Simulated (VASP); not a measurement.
# BP in VASP: single point with PBEsol

Aim: the single point of BP with PBEsol.

Everything below comes from runs of VASP 6.6.1. Logs are shortened: lines on timing, memory, paths and dates and some standing lists are left out, and cuts for length are marked.

## Step 1: The cell of the first run

The cell holds a slab with vacuum, 2 atoms: a = 3.163 Å, b = 3.163 Å, c = 21.340 Å, α = 90.00°, β = 90.00°, γ = 120.00°.

## Step 2: Single point, PBEsol, non-collinear spin, zero start, spin-orbit coupling

INCAR reads:

```
ALGO = Normal
DIPOL = 0.5 0.5 0.646
EDIFF = 1E-6
ENCUT = 420
GGA = PS
GGA_COMPAT = False
IDIPOL = 3
ISIF = 2
ISMEAR = 0
LASPH = True
LCHARG = False
LDIPOL = True
LORBIT = 11
LORBMOM = True
LREAL = False
LSORBIT = True
LWAVE = False
MAGMOM = 0 0 0 0 0 0
NBANDS = 20
NELM = 200
NELMDL = -8
PREC = Accurate
SIGMA = 0.04
```

KPOINTS reads:

```
k-points
0
Gamma
  12 12 1
```

POSCAR reads:

```
BP
1.0
    3.1631428092      0.0000000000      0.0000000000
   -1.5815714046      2.7393620286      0.0000000000
    0.0000000000      0.0000000000     21.3400000000
B P
1 1
Direct
    0.3333333333      0.6666666667      0.6466843024
    0.0000000000      0.0000000000      0.6455132354
```

Potentials or basis: VASP PAW PBE potentials, release 64 (B, P).

Command:

```bash
$ cat potpaw_PBE.64/B/POTCAR potpaw_PBE.64/P/POTCAR > POTCAR
$ mpirun -np 1 vasp_ncl > vasp.out
```

OUTCAR:

```text
EDIFF = 1E-6
   ENCUT = 420
   GGA = PS
   ISIF = 2
   ISMEAR = 0
   LASPH = True
   LORBIT = 11
   LREAL = False
   LSORBIT = True
   NELM = 200
   NELMDL = -8
   PREC = Accurate

 ion  position               nearest neighbor table
   1  0.333  0.667  0.647-   2 1.83   2 1.83   2 1.83
   2  0.000  0.000  0.646-   1 1.83   1 1.83   1 1.83

  LATTYP: Found a hexagonal cell.
 ALAT       =     3.1631428092
 C/A-ratio  =     6.7464548037

  Lattice vectors:

 A1 = (   3.1631428092,   0.0000000000,   0.0000000000)
 A2 = (  -1.5815714046,   2.7393620286,   0.0000000000)
 A3 = (   0.0000000000,   0.0000000000,  21.3400000000)

Analysis of symmetry for initial positions (statically):
=====================================================================
 Subroutine PRICEL returns:
 Original cell was already a primitive cell.

 Routine SETGRP: Setting up the symmetry group for a
 hexagonal supercell.

 Subroutine GETGRP returns: Found  6 space group operations
 (whereof  6 operations were pure point group operations)
 out of a pool of 24 trial point group operations.

The static configuration has the point symmetry C_3v.

Analysis of symmetry for dynamics (positions and initial velocities):
=====================================================================
 Subroutine PRICEL returns:
 Original cell was already a primitive cell.

 Routine SETGRP: Setting up the symmetry group for a
 hexagonal supercell.

 Subroutine GETGRP returns: Found  6 space group operations
 (whereof  6 operations were pure point group operations)
 out of a pool of 24 trial point group operations.

The dynamic configuration has the point symmetry C_3v.

Analysis of structural, dynamic, and magnetic symmetry:
=====================================================================
 Subroutine PRICEL returns:
 Original cell was already a primitive cell.

 Routine SETGRP: Setting up the symmetry group for a
 hexagonal supercell.

 Subroutine GETGRP returns: Found  6 space group operations
 (whereof  6 operations were pure point group operations)
 out of a pool of 24 trial point group operations.

The overall configuration has the point symmetry C_3v.

 Subroutine INISYM returns: Found  6 space group operations
 (whereof  6 operations are pure point group operations),
 and found     1 'primitive' translations

----------------------------------------------------------------------------------------

                                     Primitive cell

  volume of cell :     184.9110

  direct lattice vectors                    reciprocal lattice vectors
     3.163142809  0.000000000  0.000000000     0.316141275  0.182524250  0.000000000
    -1.581571405  2.739362029  0.000000000     0.000000000  0.365048500  0.000000000
     0.000000000  0.000000000 21.340000000     0.000000000  0.000000000  0.046860356

  length of vectors
     3.163142809  3.163142809 21.340000000     0.365048500  0.365048500  0.046860356

  position of ions in fractional coordinates (direct lattice)
     0.333333333  0.666666667  0.646684302
     0.000000000  0.000000000  0.645513235

  ion indices of the primitive-cell ions
   primitive index   ion index
                 1           1
                 2           2

----------------------------------------------------------------------------------------

 KPOINTS: k-points

Automatic generation of k-mesh.
 Grid dimensions read from file:
 generate k-points for:   12   12    1

 Generating k-lattice:

  Cartesian coordinates                     Fractional coordinates (reciprocal lattice)
     0.026345106  0.015210354  0.000000000     0.083333333 -0.000000000  0.000000000
     0.000000000  0.030420708  0.000000000     0.000000000  0.083333333  0.000000000
     0.000000000  0.000000000  0.046860356     0.000000000  0.000000000  1.000000000

  Length of vectors
     0.030420708  0.030420708  0.046860356
[... 101 lines left out ...]

 dipolmoment           0.000000      0.000000      0.000766 electrons x Angstroem

 Free energy of the ion-electron system (eV)
  ---------------------------------------------------
  ext. energy  EPLUGINS =         0.00000000
  ---------------------------------------------------
  free energy    TOTEN  =       -12.69565024 eV

  energy without entropy =      -12.69565024  energy(sigma->0) =      -12.69565024

 E-fermi :  -3.3987     XC(G=0):  -2.0349

 val. band max:       -3.5682445266   @ k =   0.3333   0.3333   0.0000
 cond. band min:      -2.7358085138   @ k =   0.3333   0.3333   0.0000
 fundamental gap:      0.8324360128
 Fermi energy:        -3.3986658516

 k-point     1 :       0.0000    0.0000    0.0000
  band No.  band energies     occupation
      1     -17.4855      1.00000
      2     -17.4855      1.00000
      3      -7.9415      1.00000
      4      -7.9415      1.00000
      5      -5.1758      1.00000
      6      -5.1758      1.00000
[... 541 lines left out ...]
     19       4.3551      0.00000
     20       4.3669      0.00000

 [... further k-points ...]

------------------------ aborting loop because EDIFF is reached ----------------------------------------

 vacuum level on the upper side and lower side of the slab       (xc-potential included)        -0.120        -0.134

  FORCE on cell =-STRESS in cart. coord.  units (eV):
  Direction    XX          YY          ZZ          XY          YZ          ZX
  --------------------------------------------------------------------------------------
  -------------------------------------------------------------------------------------
  Total        1.2811315      1.2811315     -0.0054546      0.0000000      0.0000000     -0.0000000
  in kB       11.1004770     11.1004770     -0.0472618      0.0000000      0.0000000     -0.0000000
  external PRESSURE =       7.3845641 kB  Pullay stress =       0.0000000 kB

 VOLUME and BASIS-vectors are now :
 -----------------------------------------------------------------------------
  energy-cutoff  :      420.00
  volume of cell :      184.91
      direct lattice vectors                 reciprocal lattice vectors
     3.163142809  0.000000000  0.000000000     0.316141275  0.182524250  0.000000000
    -1.581571405  2.739362029  0.000000000     0.000000000  0.365048500  0.000000000
     0.000000000  0.000000000 21.340000000     0.000000000  0.000000000  0.046860356

 POSITION                                       TOTAL-FORCE (eV/Angst)
 -----------------------------------------------------------------------------------
     -0.00000      1.82624     13.80024         0.000000     -0.000000     -0.060802
      0.00000      0.00000     13.77525        -0.000000      0.000000      0.060802
 -----------------------------------------------------------------------------------
    total drift:                                0.000000     -0.000000      0.000060

  FREE ENERGIE OF THE ION-ELECTRON SYSTEM (eV)
  ---------------------------------------------------
  free  energy   TOTEN  =       -12.6956502386 eV

  energy  without entropy=      -12.6956502385  energy(sigma->0) =      -12.69565024

 vacuum level on the upper side and lower side of the slab         1.408         1.392

 orbital moment (x)

 # of ion     p       tot
 --------------------------------
  1        -0.000  -0.000
  2        -0.000  -0.000
 --------------------------------
           -0.000  -0.000

 orbital moment (y)

 # of ion     p       tot
 --------------------------------
  1        -0.000  -0.000
  2        -0.000  -0.000
 --------------------------------
           -0.000  -0.000

 orbital moment (z)

 # of ion     p       tot
 --------------------------------
  1         0.000   0.000
  2         0.000   0.000
 --------------------------------
            0.000   0.000

 Spin-Orbit-Coupling matrix elements

 Ion:    1  E_soc:     -0.0000072
 l=   1
     0.0000000    -0.0000014    -0.0000007
    -0.0000014     0.0000000    -0.0000014
    -0.0000007    -0.0000014     0.0000000
 l=   2
     0.0000000     0.0000000     0.0000000     0.0000000     0.0000000
     0.0000000     0.0000000     0.0000000     0.0000000     0.0000000
     0.0000000     0.0000000     0.0000000     0.0000000     0.0000000
     0.0000000     0.0000000     0.0000000     0.0000000     0.0000000
     0.0000000     0.0000000     0.0000000     0.0000000     0.0000000
 l=   3
     0.0000000     0.0000000     0.0000000     0.0000000     0.0000000     0.0000000     0.0000000
     0.0000000     0.0000000     0.0000000     0.0000000     0.0000000     0.0000000     0.0000000
     0.0000000     0.0000000     0.0000000     0.0000000     0.0000000     0.0000000     0.0000000
     0.0000000     0.0000000     0.0000000     0.0000000     0.0000000     0.0000000     0.0000000
     0.0000000     0.0000000     0.0000000     0.0000000     0.0000000     0.0000000     0.0000000
     0.0000000     0.0000000     0.0000000     0.0000000     0.0000000     0.0000000     0.0000000
     0.0000000     0.0000000     0.0000000     0.0000000     0.0000000     0.0000000     0.0000000

 Ion:    2  E_soc:     -0.0007522
 l=   1
     0.0000000    -0.0001296    -0.0001169
    -0.0001296     0.0000000    -0.0001296
    -0.0001169    -0.0001296     0.0000000
 l=   2
     0.0000000     0.0000000     0.0000000     0.0000000     0.0000000
     0.0000000     0.0000000     0.0000000     0.0000000     0.0000000
     0.0000000     0.0000000     0.0000000     0.0000000     0.0000000
     0.0000000     0.0000000     0.0000000     0.0000000     0.0000000
     0.0000000     0.0000000     0.0000000     0.0000000     0.0000000
 l=   3
     0.0000000     0.0000000     0.0000000     0.0000000     0.0000000     0.0000000     0.0000000
     0.0000000     0.0000000     0.0000000     0.0000000     0.0000000     0.0000000     0.0000000
     0.0000000     0.0000000     0.0000000     0.0000000     0.0000000     0.0000000     0.0000000
     0.0000000     0.0000000     0.0000000     0.0000000     0.0000000     0.0000000     0.0000000
     0.0000000     0.0000000     0.0000000     0.0000000     0.0000000     0.0000000     0.0000000
     0.0000000     0.0000000     0.0000000     0.0000000     0.0000000     0.0000000     0.0000000
     0.0000000     0.0000000     0.0000000     0.0000000     0.0000000     0.0000000     0.0000000

 total charge

# of ion       s       p       d       tot
------------------------------------------
    1        0.707   1.296   0.000   2.003
    2        0.993   1.644   0.000   2.637
--------------------------------------------------
tot          1.699   2.941   0.000   4.640

 magnetization (x)

# of ion       s       p       d       tot
------------------------------------------
    1        0.000   0.000   0.000   0.000
    2        0.000   0.000   0.000   0.000
--------------------------------------------------
tot          0.000   0.000   0.000   0.000

 magnetization (y)

# of ion       s       p       d       tot
------------------------------------------
    1        0.000   0.000   0.000   0.000
    2        0.000  -0.000   0.000  -0.000
--------------------------------------------------
tot          0.000  -0.000   0.000  -0.000

 magnetization (z)

# of ion       s       p       d       tot
------------------------------------------
    1       -0.000  -0.000   0.000  -0.000
    2        0.000   0.000   0.000   0.000
--------------------------------------------------
tot         -0.000  -0.000   0.000  -0.000
```

It took 8.4 min on 1 thread of Intel Xeon (Emerald Rapids), shared host; peak memory 0.66 GiB.

Results:

```
Free energy                                           : -12.6957 eV
Largest force                                         : 0.061 eV/Å
Net moment                                            : 0.00 μB per cell
Valence electrons inside the program's atomic spheres : B 2.00; P 2.64
```

Forces in eV/Å, atoms in the order of the input:
```
B    0.000  0.000 -0.061
P    0.000  0.000  0.061
```

Moments on the atoms (μB; x, y, z):
```
B   0.00 0.00 0.00
P   0.00 0.00 0.00
```

Caveat: the PAW data sets were made with another functional, which shifts forces and pressure a little.
